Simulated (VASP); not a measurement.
# PbSeO in VASP: further runs

Aim: see how the results for PbSeO move with the level of theory and the settings. Levels: PBE, r2SCAN. Tasks: single point.

Everything below comes from runs of VASP 6.6.1. Logs are shortened: lines on timing, memory, paths and dates and some standing lists are left out, and cuts for length are marked.

## Step 1: The cell of the first run

The cell holds a slab with vacuum, 3 atoms: a = 3.667 Å, b = 3.667 Å, c = 29.554 Å, α = 90.00°, β = 90.00°, γ = 120.00°.

## Step 2: Single point, PBE

INCAR

```
SYSTEM = PbSeO
  ALGO = Normal
  DIPOL = 0.5 0.5 0.305
  EDIFF = 1E-6
  ENCUT = 520
  GGA = PE
  GGA_COMPAT = .FALSE.
  IDIPOL = 3
  ISIF = 2
  ISMEAR = -1
  LASPH = .TRUE.
  LCHARG = .FALSE.
  LDIPOL = .TRUE.
  LREAL = .FALSE.
  LWAVE = .FALSE.
  NBANDS = 20
  NELM = 120
  NELMDL = -8
  PREC = Accurate
  SIGMA = 0.02
```

KPOINTS

```
k-points
0
G
  12 12 1
  0 0 0
```

POSCAR

```
PbSeO
1.0
    3.6665729088      0.0000000000      0.0000000000
   -1.8332864544      3.1753452839      0.0000000000
    0.0000000000      0.0000000000     29.5544452360
Pb O Se
1 1 1
Direct
    0.0000000000      0.0000000000      0.3142679248
    0.3333333333      0.6666666667      0.3448289655
    0.6666666667      0.3333333333      0.2544712645
```

Potentials or basis: VASP PAW PBE potentials, release 64 (Pb_d, O, Se).

On the command line:

```console
> cat potpaw_PBE.64/Pb_d/POTCAR potpaw_PBE.64/O/POTCAR potpaw_PBE.64/Se/POTCAR > POTCAR
> mpirun -np 1 vasp_std > vasp.out
```

OUTCAR:

```text
SYSTEM = PbSeO
   EDIFF = 1E-6
   ENCUT = 520
   GGA = PE
   ISIF = 2
   ISMEAR = -1
   LASPH = .TRUE.
   LREAL = .FALSE.
   NELM = 120
   NELMDL = -8
   PREC = Accurate

 ion  position               nearest neighbor table
   1  0.000  0.000  0.314-   2 2.30   2 2.30   2 2.30   3 2.76   3 2.76   3 2.76
   2  0.333  0.667  0.345-   1 2.30   1 2.30   1 2.30
   3  0.667  0.333  0.254-   1 2.76   1 2.76   1 2.76

  LATTYP: Found a hexagonal cell.
 ALAT       =     3.6665729088
 C/A-ratio  =     8.0605093560

  Lattice vectors:

 A1 = (   3.6665729088,   0.0000000000,   0.0000000000)
 A2 = (  -1.8332864544,   3.1753452839,   0.0000000000)
 A3 = (   0.0000000000,   0.0000000000,  29.5544452360)

Analysis of symmetry for initial positions (statically):
=====================================================================
 Subroutine PRICEL returns:
 Original cell was already a primitive cell.

 Routine SETGRP: Setting up the symmetry group for a
 hexagonal supercell.

 Subroutine GETGRP returns: Found  6 space group operations
 (whereof  6 operations were pure point group operations)
 out of a pool of 24 trial point group operations.

The static configuration has the point symmetry C_3v.

Analysis of symmetry for dynamics (positions and initial velocities):
=====================================================================
 Subroutine PRICEL returns:
 Original cell was already a primitive cell.

 Routine SETGRP: Setting up the symmetry group for a
 hexagonal supercell.

 Subroutine GETGRP returns: Found  6 space group operations
 (whereof  6 operations were pure point group operations)
 out of a pool of 24 trial point group operations.

The dynamic configuration has the point symmetry C_3v.

 Subroutine INISYM returns: Found  6 space group operations
 (whereof  6 operations are pure point group operations),
 and found     1 'primitive' translations

----------------------------------------------------------------------------------------

                                     Primitive cell

  volume of cell :     344.0916

  direct lattice vectors                    reciprocal lattice vectors
     3.666572909  0.000000000  0.000000000     0.272734247  0.157463191  0.000000000
    -1.833286454  3.175345284  0.000000000     0.000000000  0.314926381  0.000000000
     0.000000000  0.000000000 29.554445236     0.000000000  0.000000000  0.033835858

  length of vectors
     3.666572909  3.666572909 29.554445236     0.314926381  0.314926381  0.033835858

  position of ions in fractional coordinates (direct lattice)
     0.000000000  0.000000000  0.314267925
     0.333333333  0.666666667  0.344828965
     0.666666667  0.333333333  0.254471264

  ion indices of the primitive-cell ions
   primitive index   ion index
                 1           1
                 2           2
                 3           3

----------------------------------------------------------------------------------------

 KPOINTS: k-points

Automatic generation of k-mesh.
 Grid dimensions read from file:
 generate k-points for:   12   12    1

 Generating k-lattice:

  Cartesian coordinates                     Fractional coordinates (reciprocal lattice)
     0.022727854  0.013121933  0.000000000     0.083333333  0.000000000  0.000000000
     0.000000000  0.026243865  0.000000000     0.000000000  0.083333333  0.000000000
     0.000000000  0.000000000  0.033835858     0.000000000  0.000000000  1.000000000

  Length of vectors
     0.026243865  0.026243865  0.033835858

  Shift w.r.t. Gamma in fractional coordinates (k-lattice)
     0.000000000  0.000000000  0.000000000

 Subroutine IBZKPT returns following result:
 ===========================================

 Found     19 irreducible k-points:

 Following reciprocal coordinates:
            Coordinates               Weight
  0.000000  0.000000  0.000000      1.000000
  0.083333  0.000000  0.000000      6.000000
  0.166667  0.000000  0.000000      6.000000
  0.250000  0.000000  0.000000      6.000000
  0.333333 -0.000000  0.000000      6.000000
  0.416667  0.000000  0.000000      6.000000
[... 11 lines left out ...]
  0.333333  0.250000  0.000000     12.000000
  0.333333  0.333333  0.000000      2.000000
   k-points           NKPTS =     19   k-points in BZ     NKDIM =     19   number of bands    NBANDS=     20
   number of dos      NEDOS =    301   number of ions     NIONS =      3
   total plane-waves  NPLWV = 175616
   dimension x,y,z NGX =    28 NGY =   28 NGZ =  224
   dimension x,y,z NGXF=    56 NGYF=   56 NGZF=  448
   ions per type =               1   1   1
   NGX,Y,Z   is equivalent  to a cutoff of  12.70, 12.70, 12.60 a.u.
   NGXF,Y,Z  is equivalent  to a cutoff of  25.39, 25.39, 25.20 a.u.
 SYSTEM =  PbSeO
   PREC   = accura    normal or accurate (medium, high low for compatibility)
   ISTART =      0    job   : 0-new  1-cont  2-samecut
   ICHARG =      2    charge: 1-file 2-atom 10-const
   ISPIN  =      1    spin polarized calculation?
   LNONCOLLINEAR =      F non collinear calculations
   LSORBIT =      F    spin-orbit coupling
   LASPH  =      T    aspherical Exc in radial PAW
   ENCUT  =  520.0 eV  38.22 Ry    6.18 a.u.   6.82  6.82 54.95*2*pi/ulx,y,z
   NELM   =    120;   NELMIN=  2; NELMDL= -8     # of ELM steps
   EDIFF  = 0.1E-05   stopping-criterion for ELM
   LREAL  =      F    real-space projection
   EDIFFG = 0.1E-04   stopping-criterion for IOM
   NSW    =      0    number of steps for IOM
   IBRION =     -1    ionic relax: 0-MD 1-quasi-New 2-CG
   NFREE  =      0    steps in history (QN), initial steepest desc. (CG)
   ISIF   =      2    stress and relaxation
   ISYM   =      2    0-nonsym 1-usesym 2-fastsym
   POTIM  = 0.5000    time-step for ionic-motion
   TEBEG  =    0.0;   TEEND  =   0.0 temperature during run
   PSTRESS=    0.0 pullay stress
   NELECT =      26.0000    total number of electrons
   NUPDOWN=      -1.0000    fix difference up-down
   EMIN   =  10.00;   EMAX   =-10.00  energy-range for DOS
   EFERMI =   0.00;   METHOD = LEGACY
   ISMEAR =    -1;   SIGMA  =   0.02  broadening in eV -4-tet -1-fermi 0-gaus
   EFERMI_NEDOS =   21; number of points for ismear=-14 and -15
   IALGO  =     38    algorithm
   IMIX   =      4    mixing-type and parameters
     AMIX     =   0.40;   BMIX     =  1.00
     AMIX_MAG =   1.60;   BMIX_MAG =  1.00
  volume/ion in A,a.u.               =     114.70       774.01
  Fermi-wavevector in a.u.,A,eV,Ry     =   0.692109  1.307897  6.517396  0.479015
  Thomas-Fermi vector in A             =   1.773949
   LORBIT       =      0    0 simple, 1 ext, 2 COOP (PROOUT), +10 PAW based schemes
   GGA     = PE    functional components
   LHFCALC =     F    Hartree Fock is set to
   AEXX    =    0.0000 exact exchange contribution
   IVDW    =     0    specifies the selected vdW correction
   LEPSILON=     F    determine dielectric tensor
   LRPA    =     F    only Hartree local field effects (RPA)
 non-spin polarized calculation
  energy-cutoff  :      520.00
  volume of cell :      344.09
 maximum number of plane-waves:      9314
 NGX is ok and might be reduce to    28
   NGX = 13   NGY = 13   NGZ =109

 dipolmoment           0.000000      0.000000     -0.004320 electrons x Angstroem

 number of electron      26.0000005 magnetization

 dipolmoment           0.000000      0.000000      0.022899 electrons x Angstroem

 Free energy of the ion-electron system (eV)
  ---------------------------------------------------
  ext. energy  EPLUGINS =         0.00000000
  ---------------------------------------------------
  free energy    TOTEN  =       -12.57274082 eV

  energy without entropy =      -12.57178607  energy(sigma->0) =      -12.57226345

 E-fermi :  -3.8581     XC(G=0):  -2.1488

 val. band max:       -3.9663477214   @ k =   0.0833   0.0000   0.0000
 cond. band min:      -3.8300932553   @ k =   0.5000   0.0000   0.0000
 fundamental gap:      0.1362544661
 Fermi energy:        -3.8580850811

 k-point     1 :       0.0000    0.0000    0.0000
  band No.  band energies     occupation
      1     -22.1727      2.00000
      2     -20.7440      2.00000
      3     -20.7440      2.00000
      4     -20.5866      2.00000
      5     -20.5866      2.00000
      6     -20.4607      2.00000
[... 12 lines left out ...]
     19       2.2617      0.00000
     20       2.3424      0.00000

 k-point     2 :       0.0833    0.0000    0.0000
  band No.  band energies     occupation
      1     -22.1757      2.00000
      2     -20.7445      2.00000
      3     -20.7325      2.00000
      4     -20.5976      2.00000
      5     -20.5867      2.00000
      6     -20.4225      2.00000
[... 12 lines left out ...]
     19       2.2333      0.00000
     20       2.3740      0.00000

 k-point     3 :       0.1667    0.0000    0.0000
  band No.  band energies     occupation
      1     -22.1919      2.00000
      2     -20.7305      2.00000
      3     -20.7039      2.00000
      4     -20.6176      2.00000
      5     -20.5837      2.00000
      6     -20.3262      2.00000
[... 12 lines left out ...]
     19       2.4746      0.00000
     20       2.6981      0.00000

 k-point     4 :       0.2500    0.0000    0.0000
  band No.  band energies     occupation
      1     -22.2290      2.00000
      2     -20.7007      2.00000
      3     -20.6763      2.00000
      4     -20.6282      2.00000
      5     -20.5674      2.00000
      6     -20.1845      2.00000
[... 314 lines left out ...]
 k-point    18 :       0.3333    0.2500    0.0000
  band No.  band energies     occupation
      1     -22.3158      2.00000
      2     -20.8097      2.00000
      3     -20.6393      2.00000
      4     -20.5892      2.00000
      5     -20.5498      2.00000
      6     -19.5467      2.00000
[... 12 lines left out ...]
     19       4.9488      0.00000
     20       5.1972      0.00000

 k-point    19 :       0.3333    0.3333    0.0000
  band No.  band energies     occupation
      1     -22.3163      2.00000
      2     -20.8295      2.00000
      3     -20.6199      2.00000
      4     -20.5839      2.00000
      5     -20.5738      2.00000
      6     -19.4884      2.00000
[... 12 lines left out ...]
     19       5.2790      0.00000
     20       5.4063      0.00000

------------------------ aborting loop because EDIFF is reached ----------------------------------------

 vacuum level on the upper side and lower side of the slab       (xc-potential included)         0.168        -0.182

  FORCE on cell =-STRESS in cart. coord.  units (eV):
  Direction    XX          YY          ZZ          XY          YZ          ZX
  --------------------------------------------------------------------------------------
  -------------------------------------------------------------------------------------
  Total        1.1540187      1.1540187      0.9653674     -0.0000000      0.0000000      0.0000000
  in kB        5.3734019      5.3734019      4.4949942     -0.0000000      0.0000000      0.0000000
  external PRESSURE =       5.0805993 kB  Pullay stress =       0.0000000 kB

 VOLUME and BASIS-vectors are now :
 -----------------------------------------------------------------------------
  energy-cutoff  :      520.00
  volume of cell :      344.09
      direct lattice vectors                 reciprocal lattice vectors
     3.666572909  0.000000000  0.000000000     0.272734247  0.157463191  0.000000000
    -1.833286454  3.175345284  0.000000000     0.000000000  0.314926381  0.000000000
     0.000000000  0.000000000 29.554445236     0.000000000  0.000000000  0.033835858

 POSITION                                       TOTAL-FORCE (eV/Angst)
 -----------------------------------------------------------------------------------
      0.00000      0.00000      9.28801        -0.000000     -0.000000      0.101395
     -0.00000      2.11690     10.19123        -0.000000      0.000000      0.308722
      1.83329      1.05845      7.52076         0.000000     -0.000000     -0.410117
 -----------------------------------------------------------------------------------
    total drift:                                0.000000     -0.000000     -0.000112

  FREE ENERGIE OF THE ION-ELECTRON SYSTEM (eV)
  ---------------------------------------------------
  free  energy   TOTEN  =       -12.5727408240 eV

  energy  without entropy=      -12.5717860673  energy(sigma->0) =      -12.57226345

 vacuum level on the upper side and lower side of the slab         2.036         1.680
```

It took 7.2 min on 1 thread of Intel Xeon Platinum 8375C at 2.90GHz (Ice Lake), shared host; peak memory 0.52 GiB.

What came out:

```
Free energy            : -12.5727 eV
Largest force          : 0.410 eV/Å
Band gap on the k mesh : zero (band 13 reaches -3.74 eV, above the bottom of band 14 at -3.83 eV)
```

Forces on the atoms (eV/Å):
```
Pb   0.000  0.000  0.101
O    0.000  0.000  0.309
Se   0.000  0.000 -0.410
```

Caveat: spin-orbit coupling is left out, which moves the levels of the heavy elements.

## Step 3: Single point, r2SCAN

POSCAR is that of step 2.

INCAR.step1

```
PREC = Accurate
ENCUT = 580
ISMEAR = -1
SIGMA = 0.02
LREAL = False
LASPH = True
NELM = 120
LDIPOL = True
IDIPOL = 3
DIPOL = 0.5 0.5 0.305
NBANDS = 20
GGA = PE
ALGO = Normal
EDIFF = 1E-5
LWAVE = True
LCHARG = False
GGA_COMPAT = False
NELMDL = -8
```

INCAR.step2

```
PREC = Accurate
ENCUT = 580
EDIFF = 1E-6
ISMEAR = -1
SIGMA = 0.02
LREAL = False
LASPH = True
NELM = 120
ALGO = Normal
ISIF = 2
LWAVE = False
LCHARG = False
LDIPOL = True
IDIPOL = 3
DIPOL = 0.5 0.5 0.305
METAGGA = R2SCAN
LMIXTAU = True
NBANDS = 20
ISTART = 1
GGA_COMPAT = False
```

KPOINTS

```
Automatic mesh
0
Gamma
  12 12 1
```

Potentials or basis: VASP PAW PBE potentials, release 64 (Pb_d, O, Se).

On the command line:

```console
> cat potpaw_PBE.64/Pb_d/POTCAR potpaw_PBE.64/O/POTCAR potpaw_PBE.64/Se/POTCAR > POTCAR
> cp INCAR.step1 INCAR
> mpirun -np 1 vasp_std > vasp.out
> cp INCAR.step2 INCAR
> mpirun -np 1 vasp_std > vasp.out
```

Run time: 42 min. Hardware: 1 thread of Intel Xeon Platinum 8375C at 2.90GHz (Ice Lake), shared host; peak memory 0.65 GiB.

It converged, with:

```yaml
Free_energy: -77.2774 eV
Largest_force: 0.055 eV/Å
Band_gap_on_the_k_mesh: zero (band 13 reaches -3.97 eV, above the bottom of band 14 at -4.04 eV)
```

Forces in eV/Å, atoms in the order of the input:
```
Pb   0.000  0.000 -0.030
O    0.000  0.000  0.055
Se   0.000  0.000 -0.025
```

Levels at points of the mesh, in eV from the Fermi level:
```
           k point  band 11  band 12  band 13  band 14  band 15  band 16
(0.00, 0.00, 0.00)    -2.05    -0.46     0.10     0.10     4.15     5.77
(0.50, 0.00, 0.00)    -2.72    -1.45    -0.66     0.15     4.58     5.89
```

Caveat: the PAW data sets were made with another functional, which shifts forces and pressure a little; spin-orbit coupling is left out, which moves the levels of the heavy elements.
